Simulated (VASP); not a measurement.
Crystal: Ti3S2.

```
Ti S
1.0
     2.71311    1.56642    3.23762
    -2.71311    1.56642    3.23762
     0.00000   -3.13283    3.23762
Ti S
3 2
Direct
  0.00000 0.33565 0.66434
  0.66434 0.00000 0.33565
  0.33565 0.66434 0.00000
  0.16784 0.16784 0.16784
  0.83216 0.83216 0.83216
```

```yaml
Program: VASP 6.6.1
Task: relaxation of cell and atoms
Functional: PBEsol
Potentials_or_basis: VASP PAW PBE potentials, release 64 (Ti_sv, S)
Cutoff: 600 eV
k_mesh: 6 × 6 × 6
Occupations: fermi-dirac, width 0.05 eV
Spin: no spin polarisation
```

At the start: pressure -4.3 GPa; volume 16.51 Å³/atom.

Problem. How do energy, volume and symmetry change on relaxing?

Solution. Over 10 steps the energy falls by 7.4 meV/atom and the volume is 15.96 Å³/atom (-3.3 %); space group R32 (No. 155, to 0.1 Å) before and after.

The path:
```csv
step,energy change (eV),largest force (eV/Å),pressure (GPa),volume (Å³)
1,0.0000,0.0364,-4.29,82.56
2,0.0010,0.1438,4.84,77.38
3,-0.0365,0.0480,-0.04,79.93
4,-0.0365,0.0501,0.04,79.88
5,-0.0368,0.0209,0.03,79.85
6,-0.0368,0.0501,0.03,79.81
7,-0.0368,0.0372,0.06,79.83
8,-0.0369,0.0225,-0.08,79.89
9,-0.0369,0.0174,-0.11,79.91
10,-0.0370,0.0074,0.01,79.81
```

Final structure:
```
Ti S
1.0
     2.68154    1.54819    3.20417
    -2.68154    1.54819    3.20417
     0.00000   -3.09637    3.20417
Ti S
3 2
Cartesian
  1.7793 0.0146 6.4083
  1.7793 -0.0146 3.2042
  -0.8770 -1.5482 6.4083
  0.0000 0.0000 1.6103
  0.0000 0.0000 8.0023
```

Caveat: the PAW data sets were made with another functional, which shifts forces and pressure a little.

Cost: the PBEsol cell relaxation behind this (5 atoms in its input) took 3.2 min of wall time on one MPI rank of Intel Xeon 6975P-C (Granite Rapids). Launch command: `mpirun -np 1 vasp_std > vasp.out`. The host was shared with other jobs.
